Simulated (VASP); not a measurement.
# BeTe4 (Cmmm) in VASP: single point with PBE

Aim: the single point of BeTe4 with PBE.

All numbers are computed with VASP 6.6.1; they aren't measurements. Logs are shortened: lines on timing, memory, paths and dates and some standing lists are left out, and cuts for length are marked.

### Step 1. The cell of the first run

The structure is orthorhombic, space group Cmmm (No. 65). The conventional cell has a = 8.013 Å, b = 8.495 Å, c = 3.788 Å, α = 90.00°, β = 90.00°, γ = 90.00°. Within 3.4 Å of Be (site symmetry mmm) lie 6 Te at 2.56 to 2.62 Å. Within 3.5 Å of Te (site symmetry 2mm) lie 2 Be at 2.56 Å and 5 Te at 3.38 to 3.45 Å. Te (site symmetry m2m) has 1 Be at 2.62 Å and 5 Te at 3.26 to 3.38 Å within 3.5 Å.

The cell was generated, and may not be a known phase.

### Step 2. Single point, PBE

The input, INCAR:

```
ALGO = Normal
EDIFF = 1E-6
ENCUT = 600
GGA = PE
GGA_COMPAT = F
ISIF = 2
ISMEAR = 0
LASPH = T
LCHARG = T
LELF = T
LREAL = F
LVHAR = T
LWAVE = F
NBANDS = 21
NELM = 120
PREC = Accurate
SIGMA = 0.2
```

The input, KPOINTS:

```
k-points
0
Gamma
  3 3 4
```

The input, POSCAR:

```
BeTe4
1.0
    4.2475367873     -4.0064287652      0.0000000000
    4.2475367873      4.0064287652      0.0000000000
    0.0000000000      0.0000000000      3.7877794945
Be Te
1 4
Direct
    0.0000000000      0.0000000000      0.0000000000
    0.7845743752      0.2154256248      0.5000000000
    0.2154256248      0.7845743752      0.5000000000
    0.3079392075      0.3079392075      0.0000000000
    0.6920607925      0.6920607925      0.0000000000
```

Potentials or basis: VASP PAW PBE potentials, release 64 (Be, Te).

Started as:

```bash
> cat potpaw_PBE.64/Be/POTCAR potpaw_PBE.64/Te/POTCAR > POTCAR
> mpirun -np 1 vasp_std > vasp.out
```

OUTCAR:

```text
EDIFF = 1E-6
   ENCUT = 600
   GGA = PE
   ISIF = 2
   ISMEAR = 0
   LASPH = T
   LREAL = F
   NELM = 120
   PREC = Accurate

 ion  position               nearest neighbor table
   1  0.000  0.000  0.000-   2 2.56   3 2.56   2 2.56   3 2.56   4 2.62   5 2.62
   2  0.785  0.215  0.500-   1 2.56   1 2.56   5 3.38   4 3.38   4 3.38   5 3.38   3 3.45   4 3.66
                             4 3.66   5 3.66   5 3.66
   3  0.215  0.785  0.500-   1 2.56   1 2.56   5 3.38   4 3.38   4 3.38   5 3.38   2 3.45   4 3.66
                             4 3.66   5 3.66   5 3.66
   4  0.308  0.308  0.000-   1 2.62   5 3.26   3 3.38   2 3.38   2 3.38   3 3.38   3 3.66   3 3.66
                             2 3.66   2 3.66
   5  0.692  0.692  0.000-   1 2.62   4 3.26   3 3.38   2 3.38   2 3.38   3 3.38   2 3.66   2 3.66
                             3 3.66   3 3.66

  LATTYP: Found a base centered orthorhombic cell.
 ALAT       =     8.0128575304
 B/A-ratio  =     1.0601802843
 C/A-ratio  =     0.4727126971

  Lattice vectors:

 A1 = (  -4.2475367873,  -4.0064287652,   0.0000000000)
 A2 = (   4.2475367873,  -4.0064287652,   0.0000000000)
 A3 = (   0.0000000000,   0.0000000000,   3.7877794945)

Analysis of symmetry for initial positions (statically):
=====================================================================
 Subroutine PRICEL returns:
 Original cell was already a primitive cell.

 Routine SETGRP: Setting up the symmetry group for a
 base centered orthorhombic supercell.

 Subroutine GETGRP returns: Found  8 space group operations
 (whereof  8 operations were pure point group operations)
 out of a pool of  8 trial point group operations.

The static configuration has the point symmetry D_2h.

Analysis of symmetry for dynamics (positions and initial velocities):
=====================================================================
 Subroutine PRICEL returns:
 Original cell was already a primitive cell.

 Routine SETGRP: Setting up the symmetry group for a
 base centered orthorhombic supercell.

 Subroutine GETGRP returns: Found  8 space group operations
 (whereof  8 operations were pure point group operations)
 out of a pool of  8 trial point group operations.

The dynamic configuration has the point symmetry D_2h.

 Subroutine INISYM returns: Found  8 space group operations
 (whereof  8 operations are pure point group operations),
 and found     1 'primitive' translations

[... 88 lines left out ...]
   LREAL  =      F    real-space projection
   EDIFFG = 0.1E-04   stopping-criterion for IOM
   NSW    =      0    number of steps for IOM
   IBRION =     -1    ionic relax: 0-MD 1-quasi-New 2-CG
   NFREE  =      0    steps in history (QN), initial steepest desc. (CG)
   ISIF   =      2    stress and relaxation
   ISYM   =      2    0-nonsym 1-usesym 2-fastsym
   POTIM  = 0.5000    time-step for ionic-motion
   TEBEG  =    0.0;   TEEND  =   0.0 temperature during run
   PSTRESS=    0.0 pullay stress
   NELECT =      26.0000    total number of electrons
   NUPDOWN=      -1.0000    fix difference up-down
   EMIN   =  10.00;   EMAX   =-10.00  energy-range for DOS
   EFERMI =   0.00;   METHOD = LEGACY
   ISMEAR =     0;   SIGMA  =   0.20  broadening in eV -4-tet -1-fermi 0-gaus
   EFERMI_NEDOS =   21; number of points for ismear=-14 and -15
   IALGO  =     38    algorithm
   IMIX   =      4    mixing-type and parameters
     AMIX     =   0.40;   BMIX     =  1.00
     AMIX_MAG =   1.60;   BMIX_MAG =  1.00
  volume/ion in A,a.u.               =      25.78       173.99
  Fermi-wavevector in a.u.,A,eV,Ry     =   0.960055  1.814241 12.540571  0.921706
  Thomas-Fermi vector in A             =   2.089306
   LORBIT       =      0    0 simple, 1 ext, 2 COOP (PROOUT), +10 PAW based schemes
   GGA     = PE    functional components
   LHFCALC =     F    Hartree Fock is set to
   AEXX    =    0.0000 exact exchange contribution
   IVDW    =     0    specifies the selected vdW correction
   LEPSILON=     F    determine dielectric tensor
   LRPA    =     F    only Hartree local field effects (RPA)
 non-spin polarized calculation
 Gauss-broadening in eV      SIGMA  =   0.20
  energy-cutoff  :      600.00
  volume of cell :      128.92
 maximum number of plane-waves:      4324
 NGX is ok and might be reduce to    48

 number of electron      26.0000001 magnetization

 Free energy of the ion-electron system (eV)
  ---------------------------------------------------
  ext. energy  EPLUGINS =         0.00000000
  ---------------------------------------------------
  free energy    TOTEN  =       -15.13245103 eV

  energy without entropy =      -15.09447593  energy(sigma->0) =      -15.11346348

 E-fermi :   7.0688     XC(G=0):  -9.8187

 val. band max:        7.0408023696   @ k =   0.0000   0.0000   0.0000
 cond. band min:       7.1826354253   @ k =  -0.3333   0.3333   0.0000
 fundamental gap:      0.1418330557
 Fermi energy:         7.0688022002

 k-point     1 :       0.0000    0.0000    0.0000
  band No.  band energies     occupation
      1      -6.4158      2.00000
      2      -4.0309      2.00000
      3      -3.7403      2.00000
      4      -2.8601      2.00000
      5       1.0409      2.00000
      6       2.0572      2.00000
[... 277 lines left out ...]
     20      12.6632      0.00000
     21      12.8650      0.00000

------------------------ aborting loop because EDIFF is reached ----------------------------------------

  FORCE on cell =-STRESS in cart. coord.  units (eV):
  Direction    XX          YY          ZZ          XY          YZ          ZX
  --------------------------------------------------------------------------------------
  -------------------------------------------------------------------------------------
  Total        0.3133530      0.2810508     -0.0722130      0.0000000      0.0000000      0.0000000
  in kB        3.8943522      3.4928997     -0.8974631      0.0000000      0.0000000      0.0000000
  external PRESSURE =       2.1632629 kB  Pullay stress =       0.0000000 kB

 VOLUME and BASIS-vectors are now :
 -----------------------------------------------------------------------------
  energy-cutoff  :      600.00
  volume of cell :      128.92
      direct lattice vectors                 reciprocal lattice vectors
     4.247536787 -4.006428765  0.000000000     0.117715284 -0.124799423  0.000000000
     4.247536787  4.006428765  0.000000000     0.117715284  0.124799423  0.000000000
     0.000000000  0.000000000  3.787779495     0.000000000  0.000000000  0.264006921

 POSITION                                       TOTAL-FORCE (eV/Angst)
 -----------------------------------------------------------------------------------
      0.00000      0.00000      0.00000         0.000000     -0.000000      0.000000
      4.24754     -2.28025      1.89389         0.000000      0.018370     -0.000000
      4.24754      2.28025      1.89389         0.000000     -0.018370      0.000000
      2.61597      0.00000      0.00000         0.032288     -0.000000     -0.000000
      5.87911      0.00000      0.00000        -0.032288     -0.000000      0.000000
 -----------------------------------------------------------------------------------
    total drift:                                0.000000     -0.000000     -0.000000

  FREE ENERGIE OF THE ION-ELECTRON SYSTEM (eV)
  ---------------------------------------------------
  free  energy   TOTEN  =       -15.1324510331 eV

  energy  without entropy=      -15.0944759299  energy(sigma->0) =      -15.11346348
```

stdout:

```text
POSCAR found type information on POSCAR BeTe
 POSCAR found :  2 types and       5 ions
 scaLAPACK will be used
 LDA part: xc-table for (Slater+PW92), standard interpolation
 POSCAR, INCAR and KPOINTS ok, starting setup
 FFT: planning ... GRIDC
 FFT: planning ... GRID_SOFT
 FFT: planning ... GRID
 WAVECAR not read
 entering main loop
```

It took 48 s on 1 thread of Intel Xeon 8481C, shared host; peak memory 0.25 GiB.

Results:

```
Free energy            : -15.1325 eV
Pressure               : 0.2 GPa
Largest force          : 0.032 eV/Å
Band gap on the k mesh : zero (bands 13 and 14 overlap by 2.37 eV)
```

Forces in eV/Å, atoms in the order of the input:
```
Be   0.000  0.000  0.000
Te   0.000  0.018  0.000
Te   0.000 -0.018  0.000
Te   0.032  0.000  0.000
Te  -0.032  0.000  0.000
```

Levels at points of the mesh, in eV from the Fermi level:
| k point | band 11 | band 12 | band 13 | band 14 | band 15 | band 16 |
| --- | --- | --- | --- | --- | --- | --- |
| (0.00, 0.00, 0.00) | -0.03 | 0.45 | 1.04 | 1.82 | 1.83 | 1.93 |
| (0.00, 0.00, 0.50) | -2.47 | -2.03 | -1.74 | -1.32 | -1.07 | -0.61 |

Caveat: the k points lie up to 0.41 Å⁻¹ apart, too coarse for converged energies and pressures of a metal; spin-orbit coupling is left out, which moves the levels of the heavy elements.

The gap in the log of VASP goes by the Fermi energy; the results here count the filled bands.